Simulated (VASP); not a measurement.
# Al2Au (Fm-3m) in VASP: notebook

Al2Au is run at these levels: PBE; tasks: single point, relaxation of cell and atoms.

All numbers are computed with VASP 6.6.1; they aren't measurements. Logs are shortened: lines on timing, memory, paths and dates and some standing lists are left out, and cuts for length are marked.

## Step 1: The cell of the first run

The structure is cubic, space group Fm-3m (No. 225). Conventional cell: a = 6.061 Å, b = 6.061 Å, c = 6.061 Å, α = 90.00°, β = 90.00°, γ = 90.00°. Al (site symmetry -43m) has 4 Au at 2.62 Å and 6 Al at 3.03 Å within 3.5 Å. Au (site symmetry m-3m) has 8 Al at 2.62 Å within 3.5 Å.

## Step 2: Single point, PBE

File INCAR:

```
SYSTEM = Al2Au
ALGO = Fast
EDIFF = 1E-6
ENCUT = 520
GGA = PE
ISIF = 2
ISMEAR = 0
LASPH = .TRUE.
LCHARG = .TRUE.
LELF = .TRUE.
LREAL = .FALSE.
LVHAR = .TRUE.
LWAVE = .FALSE.
NBANDS = 16
NELM = 100
PREC = Accurate
SIGMA = 0.1
```

File KPOINTS:

```
k-points
0
G
  12 12 12
  0 0 0
```

File POSCAR:

```
Al2Au
1.0
    0.0000000000      3.0304856142      3.0304856142
    3.0304856142      0.0000000000      3.0304856142
    3.0304856142      3.0304856142      0.0000000000
Al Au
2 1
Direct
    0.2500000000      0.2500000000      0.2500000000
    0.7500000000      0.7500000000      0.7500000000
    0.0000000000      0.0000000000      0.0000000000
```

Potentials or basis: VASP PAW PBE potentials, release 64 (Al, Au).

Launch:

```console
cat potpaw_PBE.64/Al/POTCAR potpaw_PBE.64/Au/POTCAR > POTCAR
mpirun -np 1 vasp_std > vasp.out
```

OUTCAR:

```text
SYSTEM = Al2Au
   EDIFF = 1E-6
   ENCUT = 520
   GGA = PE
   ISIF = 2
   ISMEAR = 0
   LASPH = .TRUE.
   LREAL = .FALSE.
   NELM = 100
   PREC = Accurate

 ion  position               nearest neighbor table
   1  0.250  0.250  0.250-   3 2.62   3 2.62   3 2.62   3 2.62   2 3.03   2 3.03   2 3.03   2 3.03
                             2 3.03   2 3.03
   2  0.750  0.750  0.750-   3 2.62   3 2.62   3 2.62   3 2.62   1 3.03   1 3.03   1 3.03   1 3.03
                             1 3.03   1 3.03
   3  0.000  0.000  0.000-   2 2.62   2 2.62   2 2.62   1 2.62   2 2.62   1 2.62   1 2.62   1 2.62

  LATTYP: Found a face centered cubic cell.
 ALAT       =     6.0609712284

  Lattice vectors:

 A1 = (   0.0000000000,   3.0304856142,   3.0304856142)
 A2 = (   3.0304856142,   0.0000000000,   3.0304856142)
 A3 = (   3.0304856142,   3.0304856142,   0.0000000000)

Analysis of symmetry for initial positions (statically):
=====================================================================
 Subroutine PRICEL returns:
 Original cell was already a primitive cell.

 Routine SETGRP: Setting up the symmetry group for a
 face centered cubic supercell.

 Subroutine GETGRP returns: Found 48 space group operations
 (whereof 48 operations were pure point group operations)
 out of a pool of 48 trial point group operations.

The static configuration has the point symmetry O_h .

Analysis of symmetry for dynamics (positions and initial velocities):
=====================================================================
 Subroutine PRICEL returns:
 Original cell was already a primitive cell.

 Routine SETGRP: Setting up the symmetry group for a
 face centered cubic supercell.

 Subroutine GETGRP returns: Found 48 space group operations
 (whereof 48 operations were pure point group operations)
 out of a pool of 48 trial point group operations.

The dynamic configuration has the point symmetry O_h .

 Subroutine INISYM returns: Found 48 space group operations
 (whereof 48 operations are pure point group operations),
 and found     1 'primitive' translations

----------------------------------------------------------------------------------------

                                     Primitive cell

  volume of cell :      55.6630

  direct lattice vectors                    reciprocal lattice vectors
     0.000000000  3.030485614  3.030485614    -0.164990059  0.164990059  0.164990059
     3.030485614  0.000000000  3.030485614     0.164990059 -0.164990059  0.164990059
     3.030485614  3.030485614  0.000000000     0.164990059  0.164990059 -0.164990059

  length of vectors
     4.285753856  4.285753856  4.285753856     0.285771165  0.285771165  0.285771165

  position of ions in fractional coordinates (direct lattice)
     0.250000000  0.250000000  0.250000000
     0.750000000  0.750000000  0.750000000
     0.000000000  0.000000000  0.000000000

  ion indices of the primitive-cell ions
   primitive index   ion index
                 1           1
                 2           2
                 3           3

----------------------------------------------------------------------------------------

 KPOINTS: k-points

Automatic generation of k-mesh.
 Grid dimensions read from file:
 generate k-points for:   12   12   12

 Generating k-lattice:

  Cartesian coordinates                     Fractional coordinates (reciprocal lattice)
    -0.013749172  0.013749172  0.013749172     0.083333333  0.000000000  0.000000000
     0.013749172 -0.013749172  0.013749172     0.000000000  0.083333333  0.000000000
     0.013749172  0.013749172 -0.013749172     0.000000000  0.000000000  0.083333333

  Length of vectors
     0.023814264  0.023814264  0.023814264

  Shift w.r.t. Gamma in fractional coordinates (k-lattice)
     0.000000000  0.000000000  0.000000000

 Subroutine IBZKPT returns following result:
 ===========================================

 Found     72 irreducible k-points:

 Following reciprocal coordinates:
            Coordinates               Weight
  0.000000  0.000000  0.000000      1.000000
  0.083333  0.000000  0.000000      8.000000
  0.166667  0.000000  0.000000      8.000000
  0.250000  0.000000  0.000000      8.000000
  0.333333  0.000000  0.000000      8.000000
  0.416667  0.000000  0.000000      8.000000
[... 16 lines left out ...]
  0.500000  0.166667  0.000000     24.000000
 -0.416667  0.166667  0.000000     24.000000
 [... further k-points ...]
   k-points           NKPTS =     72   k-points in BZ     NKDIM =     72   number of bands    NBANDS=     16
   number of dos      NEDOS =    301   number of ions     NIONS =      3
   total plane-waves  NPLWV =  32768
   dimension x,y,z NGX =    32 NGY =   32 NGZ =   32
   dimension x,y,z NGXF=    64 NGYF=   64 NGZF=   64
   ions per type =               2   1
   NGX,Y,Z   is equivalent  to a cutoff of  12.41, 12.41, 12.41 a.u.
   NGXF,Y,Z  is equivalent  to a cutoff of  24.83, 24.83, 24.83 a.u.
 SYSTEM =  Al2Au
   PREC   = accura    normal or accurate (medium, high low for compatibility)
   ISTART =      0    job   : 0-new  1-cont  2-samecut
   ICHARG =      2    charge: 1-file 2-atom 10-const
   ISPIN  =      1    spin polarized calculation?
   LNONCOLLINEAR =      F non collinear calculations
   LSORBIT =      F    spin-orbit coupling
   LASPH  =      T    aspherical Exc in radial PAW
   ENCUT  =  520.0 eV  38.22 Ry    6.18 a.u.   7.97  7.97  7.97*2*pi/ulx,y,z
   NELM   =    100;   NELMIN=  2; NELMDL= -5     # of ELM steps
   EDIFF  = 0.1E-05   stopping-criterion for ELM
   LREAL  =      F    real-space projection
   EDIFFG = 0.1E-04   stopping-criterion for IOM
   NSW    =      0    number of steps for IOM
   IBRION =     -1    ionic relax: 0-MD 1-quasi-New 2-CG
   NFREE  =      0    steps in history (QN), initial steepest desc. (CG)
   ISIF   =      2    stress and relaxation
   ISYM   =      2    0-nonsym 1-usesym 2-fastsym
   POTIM  = 0.5000    time-step for ionic-motion
   TEBEG  =    0.0;   TEEND  =   0.0 temperature during run
   PSTRESS=    0.0 pullay stress
   NELECT =      17.0000    total number of electrons
   NUPDOWN=      -1.0000    fix difference up-down
   EMIN   =  10.00;   EMAX   =-10.00  energy-range for DOS
   EFERMI =   0.00;   METHOD = LEGACY
   ISMEAR =     0;   SIGMA  =   0.10  broadening in eV -4-tet -1-fermi 0-gaus
   EFERMI_NEDOS =   21; number of points for ismear=-14 and -15
   IALGO  =     68    algorithm
   IMIX   =      4    mixing-type and parameters
     AMIX     =   0.40;   BMIX     =  1.00
     AMIX_MAG =   1.60;   BMIX_MAG =  1.00
  volume/ion in A,a.u.               =      18.55       125.21
  Fermi-wavevector in a.u.,A,eV,Ry     =   1.102475  2.083376 16.537229  1.215452
  Thomas-Fermi vector in A             =   2.238919
   LORBIT       =      0    0 simple, 1 ext, 2 COOP (PROOUT), +10 PAW based schemes
   GGA     = PE    functional components
   LHFCALC =     F    Hartree Fock is set to
   AEXX    =    0.0000 exact exchange contribution
   IVDW    =     0    specifies the selected vdW correction
   LEPSILON=     F    determine dielectric tensor
   LRPA    =     F    only Hartree local field effects (RPA)
 non-spin polarized calculation
 RMM-DIIS sequential band-by-band and
 Gauss-broadening in eV      SIGMA  =   0.10
  energy-cutoff  :      520.00
  volume of cell :       55.66
 maximum number of plane-waves:      1524
   NGX = 15   NGY = 15   NGZ = 15

 number of electron      17.0000002 magnetization

 Free energy of the ion-electron system (eV)
  ---------------------------------------------------
  ext. energy  EPLUGINS =         0.00000000
  ---------------------------------------------------
  free energy    TOTEN  =       -12.02423683 eV

  energy without entropy =      -12.01957996  energy(sigma->0) =      -12.02190840

 E-fermi :   7.4597     XC(G=0): -10.3947

 val. band max:        7.4393524148   @ k =   0.5000   0.1667   0.0833
 cond. band min:       7.4741110614   @ k =  -0.2500   0.0833   0.0000
 fundamental gap:      0.0347586466
 Fermi energy:         7.4597208813

 k-point     1 :       0.0000    0.0000    0.0000
  band No.  band energies     occupation
      1      -2.8819      2.00000
      2       1.0166      2.00000
      3       1.0166      2.00000
      4       1.0166      2.00000
      5       1.9416      2.00000
      6       1.9416      2.00000
[... 8 lines left out ...]
     15      13.1045      0.00000
     16      13.1045      0.00000

 k-point     2 :       0.0833    0.0000    0.0000
  band No.  band energies     occupation
      1      -2.7928      2.00000
      2       0.9858      2.00000
      3       1.0390      2.00000
      4       1.0390      2.00000
      5       1.9367      2.00000
      6       1.9367      2.00000
[... 8 lines left out ...]
     15      12.8721      0.00000
     16      12.9229      0.00000

 k-point     3 :       0.1667    0.0000    0.0000
  band No.  band energies     occupation
      1      -2.5301      2.00000
      2       0.9080      2.00000
      3       1.0975      2.00000
      4       1.0975      2.00000
      5       1.9297      2.00000
      6       1.9297      2.00000
[... 8 lines left out ...]
     15      12.8591      0.00000
     16      13.0165      0.00000

 k-point     4 :       0.2500    0.0000    0.0000
  band No.  band energies     occupation
      1      -2.1120      2.00000
      2       0.8225      2.00000
      3       1.1676      2.00000
      4       1.1676      2.00000
      5       1.9392      2.00000
      6       1.9392      2.00000
[... 8 lines left out ...]
     15      13.6845      0.00000
     16      13.7673      0.00000
[... 324 lines left out ...]
 k-point    22 :       0.4167    0.1667    0.0000
  band No.  band energies     occupation
      1      -1.0883      2.00000
      2       0.6467      2.00000
      3       1.3063      2.00000
      4       1.3573      2.00000
      5       1.9120      2.00000
      6       2.0903      2.00000
[... 8 lines left out ...]
     15      16.5993      0.00000
     16      16.9458      0.00000

 k-point    23 :       0.5000    0.1667    0.0000
  band No.  band energies     occupation
      1      -0.6515      2.00000
      2       0.7514      2.00000
      3       1.3288      2.00000
      4       1.3797      2.00000
      5       2.0708      2.00000
      6       2.0762      2.00000
[... 8 lines left out ...]
     15      16.4981      0.00000
     16      17.2774      0.00000

 k-point    24 :      -0.4167    0.1667    0.0000
  band No.  band energies     occupation
      1      -0.5856      2.00000
      2       0.8115      2.00000
      3       1.3727      2.00000
      4       1.3835      2.00000
      5       1.9888      2.00000
      6       1.9992      2.00000
[... 8 lines left out ...]
     15      15.5949      0.00000
     16      16.0657      0.00000

 [... further k-points ...]

------------------------ aborting loop because EDIFF is reached ----------------------------------------

  FORCE on cell =-STRESS in cart. coord.  units (eV):
  Direction    XX          YY          ZZ          XY          YZ          ZX
  --------------------------------------------------------------------------------------
  -------------------------------------------------------------------------------------
  Total       -0.0920626     -0.0920626     -0.0920626      0.0000000     -0.0000000     -0.0000000
  in kB       -2.6498854     -2.6498854     -2.6498854      0.0000000     -0.0000000     -0.0000000
  external PRESSURE =      -2.6498854 kB  Pullay stress =       0.0000000 kB

 VOLUME and BASIS-vectors are now :
 -----------------------------------------------------------------------------
  energy-cutoff  :      520.00
  volume of cell :       55.66
      direct lattice vectors                 reciprocal lattice vectors
     0.000000000  3.030485614  3.030485614    -0.164990059  0.164990059  0.164990059
     3.030485614  0.000000000  3.030485614     0.164990059 -0.164990059  0.164990059
     3.030485614  3.030485614  0.000000000     0.164990059  0.164990059 -0.164990059

 POSITION                                       TOTAL-FORCE (eV/Angst)
 -----------------------------------------------------------------------------------
      1.51524      1.51524      1.51524        -0.000000     -0.000000     -0.000000
      4.54573      4.54573      4.54573         0.000000      0.000000      0.000000
      0.00000      0.00000      0.00000         0.000000     -0.000000      0.000000
 -----------------------------------------------------------------------------------
    total drift:                                0.000000     -0.000000      0.000000

  FREE ENERGIE OF THE ION-ELECTRON SYSTEM (eV)
  ---------------------------------------------------
  free  energy   TOTEN  =       -12.0242368281 eV

  energy  without entropy=      -12.0195799635  energy(sigma->0) =      -12.02190840
```

Wall time 62 s (1 thread of Intel Xeon 8259CL, shared host); peak memory 0.22 GiB.

Results:

| Quantity | Value |
| --- | --- |
| Free energy | -12.0242 eV |
| Pressure | -0.3 GPa |
| Band gap on the k mesh | zero (an odd number of electrons rules out a gap without spin polarisation) |

Caveat: spin-orbit coupling is left out, which moves the levels of the heavy elements.

## Step 3: Relaxation of cell and atoms, PBE

This run uses another cell than the first one, of 18.61 Å³/atom.

File INCAR:

```
PREC = Accurate
ENCUT = 600
EDIFF = 1E-6
ISMEAR = 0
SIGMA = 0.1
LREAL = F
LASPH = T
NELM = 60
ALGO = Fast
ISIF = 3
LWAVE = F
LCHARG = F
GGA = PE
IBRION = 2
NSW = 80
EDIFFG = -0.01
```

File KPOINTS:

```
regular mesh
0
Gamma
  12 12 12
```

File POSCAR:

```
Al2Au
1.0
    0.0000000000      3.0336949417      3.0336949417
    3.0336949417      0.0000000000      3.0336949417
    3.0336949417      3.0336949417      0.0000000000
Al Au
2 1
Direct
    0.2500000000      0.2500000000      0.2500000000
    0.7500000000      0.7500000000      0.7500000000
    0.0000000000      0.0000000000      0.0000000000
```

Potentials or basis: VASP PAW PBE potentials, release 64 (Al, Au).

Launch:

```console
cat potpaw_PBE.64/Al/POTCAR potpaw_PBE.64/Au/POTCAR > POTCAR
mpirun -np 1 vasp_std > vasp.out
```

It took 2.7 min on 1 thread of Intel Xeon 8259CL, shared host; peak memory 0.25 GiB.

The run converged. Its results:

```
Free energy                           : -12.0243 eV
Relaxed volume                        : 18.52 Å³/atom
Relaxed cell                          : a = 4.283 Å, b = 4.283 Å, c = 4.283 Å, α = 60.00°, β = 60.00°, γ = 60.00°
Space group after relaxing (to 0.1 Å) : Fm-3m (No. 225)
Energy gained by relaxing             : 0.2 meV/atom
Ionic steps                           : 3
Pressure after relaxing               : 0.0 GPa
Band gap on the k mesh                : zero (an odd number of electrons rules out a gap without spin polarisation)
```

The path:
| step | energy change (eV) | largest force (eV/Å) | pressure (GPa) | volume (Å³) |
| --- | --- | --- | --- | --- |
| 1 | 0.0000 | 0.0000 | -0.52 | 55.84 |
| 2 | -0.0002 | 0.0000 | 0.40 | 55.36 |
| 3 | -0.0005 | 0.0000 | 0.03 | 55.55 |

Final structure:
```yaml
crystal:
  lattice:
    - [0.00000, 3.02846, 3.02846]
    - [3.02846, 0.00000, 3.02846]
    - [3.02846, 3.02846, 0.00000]
  atoms:
    - { symbol: Al, position: [0.25000, 0.25000, 0.25000] }
    - { symbol: Al, position: [0.75000, 0.75000, 0.75000] }
    - { symbol: Au, position: [0.00000, 0.00000, 0.00000] }
```

Levels at points of the mesh, in eV from the Fermi level:
```csv
k point,band 5,band 6,band 7,band 8,band 9,band 10,band 11,band 12
"(0.00, 0.00, 0.00)",-5.53,-5.53,2.03,2.94,2.94,2.94,3.77,3.77
"(0.50, 0.00, 0.00)",-5.41,-5.41,-5.35,0.37,0.37,3.22,3.37,3.72
"(0.50, 0.50, 0.00)",-5.68,-5.24,-4.94,-2.05,-2.05,1.09,2.07,7.62
```

Caveat: spin-orbit coupling is left out, which moves the levels of the heavy elements.
